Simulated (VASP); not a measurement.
# B16P15 (a cell with a defect) in VASP: single point with PBE

Aim: the single point of B16P15 (a cell with a defect) with PBE.

Program: VASP 6.6.1. These are calculated values, not measurements. Logs are shortened: lines on timing, memory, paths and dates and some standing lists are left out, and cuts for length are marked.

**1. The cell of the first run**

The cell holds a defect, 31 atoms: a = 7.878 Å, b = 7.878 Å, c = 7.878 Å, α = 109.47°, β = 109.47°, γ = 109.47°.

**2. Single point, PBE**

The input, INCAR:

```
PREC = Accurate
ENCUT = 420
EDIFF = 1E-6
ISMEAR = -1
SIGMA = 0.01
LREAL = Auto
LASPH = True
NELM = 120
ALGO = Normal
ISIF = 2
LWAVE = False
LCHARG = True
GGA = PE
LELF = True
LVHAR = True
NBANDS = 82
NELECT = 122.0
GGA_COMPAT = False
```

The input, KPOINTS:

```
Automatic mesh
0
Gamma
  1 1 1
  0.25 0.25 0.25
```

The input, POSCAR:

```
B16P15
1.0
   -4.5480984000      4.5480984000     -4.5480984000
    4.5480984000      4.5480984000      4.5480984000
    4.5480984000     -4.5480984000     -4.5480984000
B P
16 15
Direct
   -0.0043670999     -0.0037761936     -0.0073163545
    0.0139077906      0.2589491028      0.7629518306
    0.0148004713      0.5130649768      0.5089027977
   -0.0040464164      0.7429953582      0.2463536189
    0.2502537104      0.0085946909      0.7493602161
    0.2368213933      0.2149446679      0.4641200155
    0.2502428268      0.4994863348      0.2574124166
    0.2490667308      0.7532173227      0.0027861095
    0.5027682558     -0.0044689007      0.5000400827
    0.5030578274      0.2501080452      0.2455730729
    0.4970080463      0.5023594037      0.0237089198
    0.4957429021      0.7711340414      0.7514206377
    0.7343658176     -0.0160578100      0.2339328234
    0.7505338935      0.2494718452     -0.0020295295
    0.7717084573      0.4982221801      0.7482372193
    0.7505609377      0.7477542702      0.4999089290
   -0.0008252900      0.0013018628      0.7462986069
    0.1204542980      0.3386310859      0.5875612762
   -0.0004980103      0.4964359390      0.2511296809
   -0.0053678478      0.7486056150     -0.0014659973
    0.2512621539     -0.0088991039      0.4965380696
    0.2512651221      0.2467350970      0.2401880751
    0.2509527938      0.5065856755      0.0133784485
    0.2509299271      0.7644504789      0.7563844705
    0.5035604551      0.0023106360      0.2522991807
    0.5008600957      0.2525709426     -0.0064366461
    0.5004311252      0.7431997294      0.5022350660
    0.7491215450     -0.0023590079     -0.0010293313
    0.7514068957      0.2482191238      0.7475666094
    0.7521045499      0.4973774314      0.4983097991
    0.7501180054      0.7498564675      0.2489316194
```

Potentials or basis: VASP PAW PBE potentials, release 64 (B, P).

Command:

```
> cat potpaw_PBE.64/B/POTCAR potpaw_PBE.64/P/POTCAR > POTCAR
> mpirun -np 1 vasp_std > vasp.out
```

OUTCAR:

```text
PREC = Accurate
   ENCUT = 420
   EDIFF = 1E-6
   ISMEAR = -1
   LREAL = Auto
   LASPH = True
   NELM = 120
   ISIF = 2
   GGA = PE
   NELECT = 122.0

 ion  position               nearest neighbor table
   1  0.996  0.996  0.993-  28 1.96  17 1.96  20 1.96  22 1.98
   2  0.014  0.259  0.763-  23 1.93  17 1.95  29 2.00  18 2.00
   3  0.015  0.513  0.509-  24 1.93  19 1.95  18 1.99  30 2.00
   4  0.996  0.743  0.246-  31 1.96  20 1.96  19 1.96  21 1.98
   5  0.250  0.009  0.749-  26 1.94  24 1.94  17 1.95  21 1.95
   6  0.237  0.215  0.464-  18 1.81  22 1.90  21 1.90
   7  0.250  0.499  0.257-  27 1.94  23 1.94  19 1.95  22 1.95
   8  0.249  0.753  0.003-  24 1.98  23 1.98  25 1.98  20 1.98
   9  0.503  0.996  0.500-  21 1.96  29 1.97  25 1.97  27 1.99
  10  0.503  0.250  0.246-  22 1.96  30 1.97  25 1.97  26 1.99
  11  0.497  0.502  0.024-  26 1.91  31 1.92  23 1.92
  12  0.496  0.771  0.751-  27 1.92  28 1.92  24 1.93
  13  0.734  0.984  0.234-  25 1.92  31 1.93  28 1.93
  14  0.751  0.249  0.998-  26 1.96  19 1.97  29 1.97  28 1.98
  15  0.772  0.498  0.748-  20 1.91  29 1.92  30 1.92
  16  0.751  0.748  0.500-  27 1.97  17 1.97  30 1.97  31 1.98
  17  0.999  0.001  0.746-   2 1.95   5 1.95   1 1.96  16 1.97
  18  0.120  0.339  0.588-   6 1.81   3 1.99   2 2.00  24 2.81  23 2.81
  19  1.000  0.496  0.251-   3 1.95   7 1.95   4 1.96  14 1.97
  20  0.995  0.749  0.999-  15 1.91   1 1.96   4 1.96   8 1.98
  21  0.251  0.991  0.497-   6 1.90   5 1.95   9 1.96   4 1.98
  22  0.251  0.247  0.240-   6 1.90   7 1.95  10 1.96   1 1.98
  23  0.251  0.507  0.013-  11 1.92   2 1.93   7 1.94   8 1.98  18 2.81
  24  0.251  0.764  0.756-  12 1.93   3 1.93   5 1.94   8 1.98  18 2.81
  25  0.504  0.002  0.252-  13 1.92  10 1.97   9 1.97   8 1.98
  26  0.501  0.253  0.994-  11 1.91   5 1.94  14 1.96  10 1.99
  27  0.500  0.743  0.502-  12 1.92   7 1.94  16 1.97   9 1.99
  28  0.749  0.998  0.999-  12 1.92  13 1.93   1 1.96  14 1.98
  29  0.751  0.248  0.748-  15 1.92   9 1.97  14 1.97   2 2.00
  30  0.752  0.497  0.498-  15 1.92  10 1.97  16 1.97   3 2.00
  31  0.750  0.750  0.249-  11 1.92  13 1.93   4 1.96  16 1.98

  LATTYP: Found a body centered cubic cell.
 ALAT       =     9.0961968000

  Lattice vectors:

 A1 = (  -4.5480984000,   4.5480984000,  -4.5480984000)
 A2 = (   4.5480984000,   4.5480984000,   4.5480984000)
 A3 = (   4.5480984000,  -4.5480984000,  -4.5480984000)

Analysis of symmetry for initial positions (statically):
=====================================================================
 Subroutine PRICEL returns:
 Original cell was already a primitive cell.

 Routine SETGRP: Setting up the symmetry group for a
 body centered cubic supercell.

 Subroutine GETGRP returns: Found  1 space group operations
 (whereof  1 operations were pure point group operations)
 out of a pool of 48 trial point group operations.

The static configuration has the point symmetry C_1 .

Analysis of symmetry for dynamics (positions and initial velocities):
=====================================================================
 Subroutine PRICEL returns:
 Original cell was already a primitive cell.

 Routine SETGRP: Setting up the symmetry group for a
 body centered cubic supercell.

 Subroutine GETGRP returns: Found  1 space group operations
 (whereof  1 operations were pure point group operations)
 out of a pool of 48 trial point group operations.

The dynamic configuration has the point symmetry C_1 .

 Subroutine INISYM returns: Found  1 space group operations
 (whereof  1 operations are pure point group operations),
 and found     1 'primitive' translations

----------------------------------------------------------------------------------------

                                     Primitive cell

  volume of cell :     376.3133

  direct lattice vectors                    reciprocal lattice vectors
    -4.548098400  4.548098400 -4.548098400     0.000000000  0.109936056 -0.109936056
     4.548098400  4.548098400  4.548098400     0.109936056  0.109936056  0.000000000
     4.548098400 -4.548098400 -4.548098400     0.109936056  0.000000000 -0.109936056

  length of vectors
     7.877537507  7.877537507  7.877537507     0.155473061  0.155473061  0.155473061

  position of ions in fractional coordinates (direct lattice)
     0.995632900  0.996223806  0.992683646
     0.013907791  0.258949103  0.762951831
     0.014800471  0.513064977  0.508902798
     0.995953584  0.742995358  0.246353619
     0.250253710  0.008594691  0.749360216
     0.236821393  0.214944668  0.464120016
[... 23 lines left out ...]
     0.752104550  0.497377431  0.498309799
     0.750118005  0.749856468  0.248931619

  ion indices of the primitive-cell ions
   primitive index   ion index
                 1           1
                 2           2
                 3           3
                 4           4
                 5           5
                 6           6
[... 23 lines left out ...]
                30          30
                31          31

----------------------------------------------------------------------------------------

 KPOINTS: Automatic mesh

Automatic generation of k-mesh.
 Grid dimensions read from file:
 generate k-points for:    1    1    1

 Generating k-lattice:

  Cartesian coordinates                     Fractional coordinates (reciprocal lattice)
     0.000000000  0.109936056 -0.109936056     1.000000000  0.000000000  0.000000000
     0.109936056  0.109936056  0.000000000     0.000000000  1.000000000  0.000000000
     0.109936056  0.000000000 -0.109936056     0.000000000  0.000000000  1.000000000

  Length of vectors
     0.155473061  0.155473061  0.155473061

  Shift w.r.t. Gamma in fractional coordinates (k-lattice)
     0.250000000  0.250000000  0.250000000

 Subroutine IBZKPT returns following result:
 ===========================================

 Found      1 irreducible k-points:

 Following reciprocal coordinates:
            Coordinates               Weight
  0.250000  0.250000  0.250000      2.000000
   k-points           NKPTS =      1   k-points in BZ     NKDIM =      1   number of bands    NBANDS=     82
   number of dos      NEDOS =    301   number of ions     NIONS =     31
   total plane-waves  NPLWV = 157464
   dimension x,y,z NGX =    54 NGY =   54 NGZ =   54
   dimension x,y,z NGXF=   108 NGYF=  108 NGZF=  108
   ions per type =              16  15
   NGX,Y,Z   is equivalent  to a cutoff of  11.40, 11.40, 11.40 a.u.
   NGXF,Y,Z  is equivalent  to a cutoff of  22.79, 22.79, 22.79 a.u.
 SYSTEM =  unknown system
   PREC   = accura    normal or accurate (medium, high low for compatibility)
   ISTART =      0    job   : 0-new  1-cont  2-samecut
   ICHARG =      2    charge: 1-file 2-atom 10-const
   ISPIN  =      1    spin polarized calculation?
   LNONCOLLINEAR =      F non collinear calculations
   LSORBIT =      F    spin-orbit coupling
   LASPH  =      T    aspherical Exc in radial PAW
   ENCUT  =  420.0 eV  30.87 Ry    5.56 a.u.  13.16 13.16 13.16*2*pi/ulx,y,z
   NELM   =    120;   NELMIN=  2; NELMDL= -5     # of ELM steps
   EDIFF  = 0.1E-05   stopping-criterion for ELM
   LREAL  =      T    real-space projection
   EDIFFG = 0.1E-04   stopping-criterion for IOM
   NSW    =      0    number of steps for IOM
   IBRION =     -1    ionic relax: 0-MD 1-quasi-New 2-CG
   NFREE  =      0    steps in history (QN), initial steepest desc. (CG)
   ISIF   =      2    stress and relaxation
   ISYM   =      2    0-nonsym 1-usesym 2-fastsym
   POTIM  = 0.5000    time-step for ionic-motion
   TEBEG  =    0.0;   TEEND  =   0.0 temperature during run
   PSTRESS=    0.0 pullay stress
   NELECT =     122.0000    total number of electrons
   NUPDOWN=      -1.0000    fix difference up-down
   EMIN   =  10.00;   EMAX   =-10.00  energy-range for DOS
   EFERMI =   0.00;   METHOD = LEGACY
   ISMEAR =    -1;   SIGMA  =   0.01  broadening in eV -4-tet -1-fermi 0-gaus
   EFERMI_NEDOS =   21; number of points for ismear=-14 and -15
   IALGO  =     38    algorithm
   IMIX   =      4    mixing-type and parameters
     AMIX     =   0.40;   BMIX     =  1.00
     AMIX_MAG =   1.60;   BMIX_MAG =  1.00
  volume/ion in A,a.u.               =      12.14        81.92
  Fermi-wavevector in a.u.,A,eV,Ry     =   1.124635  2.125252 17.208701  1.264804
  Thomas-Fermi vector in A             =   2.261308
   LORBIT       =      0    0 simple, 1 ext, 2 COOP (PROOUT), +10 PAW based schemes
   GGA     = PE    functional components
   LHFCALC =     F    Hartree Fock is set to
   AEXX    =    0.0000 exact exchange contribution
   IVDW    =     0    specifies the selected vdW correction
   LEPSILON=     F    determine dielectric tensor
   LRPA    =     F    only Hartree local field effects (RPA)
 non-spin polarized calculation
  energy-cutoff  :      420.00
  volume of cell :      376.31
 maximum number of plane-waves:      7416
 NGX is ok and might be reduce to    54
   NGX = 27   NGY = 27   NGZ = 27

 number of electron     121.9999998 magnetization

 Free energy of the ion-electron system (eV)
  ---------------------------------------------------
  ext. energy  EPLUGINS =         0.00000000
  ---------------------------------------------------
  free energy    TOTEN  =      -200.07246754 eV

  energy without entropy =     -200.07246754  energy(sigma->0) =     -200.07246754

 E-fermi :   6.7466     XC(G=0): -10.6283

 val. band max:        6.5070441479   @ k =   0.2500   0.2500   0.2500
 cond. band min:       7.9143950358   @ k =   0.2500   0.2500   0.2500
 fundamental gap:      1.4073508879
 Fermi energy:         6.7466466851

 k-point     1 :       0.2500    0.2500    0.2500
  band No.  band energies     occupation
      1      -7.6156      2.00000
      2      -7.5686      2.00000
      3      -7.3234      2.00000
      4      -7.1312      2.00000
      5      -5.2247      2.00000
      6      -5.1037      2.00000
[... 65 lines left out ...]
     72       9.7319      0.00000
     73       9.8313      0.00000
 [bands above 73 left out]

------------------------ aborting loop because EDIFF is reached ----------------------------------------

  FORCE on cell =-STRESS in cart. coord.  units (eV):
  Direction    XX          YY          ZZ          XY          YZ          ZX
  --------------------------------------------------------------------------------------
  -------------------------------------------------------------------------------------
  Total       -3.0869994    -11.2390084    -11.0423594      2.5973788      1.8480779     -2.7442037
  in kB      -13.1430931    -47.8507811    -47.0135357     11.0585026      7.8683070    -11.6836188
  external PRESSURE =     -36.0024700 kB  Pullay stress =       0.0000000 kB

 VOLUME and BASIS-vectors are now :
 -----------------------------------------------------------------------------
  energy-cutoff  :      420.00
  volume of cell :      376.31
      direct lattice vectors                 reciprocal lattice vectors
    -4.548098400  4.548098400 -4.548098400     0.000000000  0.109936056 -0.109936056
     4.548098400  4.548098400  4.548098400     0.109936056  0.109936056  0.000000000
     4.548098400 -4.548098400 -4.548098400     0.109936056  0.000000000 -0.109936056

 POSITION                                       TOTAL-FORCE (eV/Angst)
 -----------------------------------------------------------------------------------
      4.51751      4.54434     -4.51214         0.037648      0.046327     -0.114843
      4.58445     -2.22900     -2.35551        -0.228144      0.291826      0.079931
      4.58070      0.08624     -0.04838        -0.154397     -0.059657     -0.173717
     -0.03004      6.78847     -2.27092         0.037082      0.110488     -0.042713
      2.30907     -2.23090     -4.50725        -0.045456      0.020611     -0.121145
      2.01137     -0.05619     -2.21036         0.234813     -0.196600      0.176931
[... 23 lines left out ...]
      1.10784      3.41640     -3.42489         0.030041      0.044513      0.003217
      1.13098      5.68987     -1.13336         0.089621      0.105925     -0.134311
 -----------------------------------------------------------------------------------
    total drift:                               -0.003667     -0.001736      0.001183

  FREE ENERGIE OF THE ION-ELECTRON SYSTEM (eV)
  ---------------------------------------------------
  free  energy   TOTEN  =      -200.0724675385 eV

  energy  without entropy=     -200.0724675385  energy(sigma->0) =     -200.07246754
```

Run time: 92 s. Hardware: 1 thread of Intel Xeon (Emerald Rapids), shared host; peak memory 0.36 GiB.

What came out:

- Free energy: -200.0725 eV
- Largest force: 3.406 eV/Å

Forces on the atoms (eV/Å):
```
B    0.038  0.046 -0.115
B   -0.228  0.292  0.080
B   -0.154 -0.060 -0.174
B    0.037  0.110 -0.043
B   -0.045  0.021 -0.121
B    0.235 -0.197  0.177
B   -0.027  0.104 -0.042
B   -0.015  0.044 -0.050
B    0.021  0.048 -0.024
B    0.023  0.020 -0.043
B    0.170  0.095 -0.372
B    0.218  0.458 -0.101
B    0.118  0.204 -0.203
B    0.027  0.118 -0.041
B   -0.042  0.043 -0.041
B    0.028  0.059 -0.105
P    0.058 -0.034 -0.155
P   -0.589 -2.447  2.295
P    0.051  0.149  0.046
P    0.020  0.058 -0.054
P    0.061  0.120 -0.067
P    0.072  0.057 -0.127
P   -0.126  0.174 -0.005
P   -0.164 -0.024 -0.201
P   -0.007  0.049 -0.051
P   -0.005  0.060 -0.091
P   -0.004  0.094 -0.071
P    0.102  0.160 -0.115
P    0.007  0.028 -0.055
P    0.030  0.045  0.003
P    0.090  0.106 -0.134
```

Levels at points of the mesh, in eV from the Fermi level:
| k point | band 59 | band 60 | band 61 | band 62 | band 63 | band 64 |
| --- | --- | --- | --- | --- | --- | --- |
| (0.25, 0.25, 0.25) | -0.99 | -0.97 | -0.24 | 1.17 | 1.25 | 1.46 |

Caveat: the k points lie up to 0.98 Å⁻¹ apart, too coarse for converged energies, forces and pressures; the cell carries a net charge on a neutralising background, which shifts energy and pressure; the cell is charged against a uniform background, so pressure and absolute levels hang on convention.
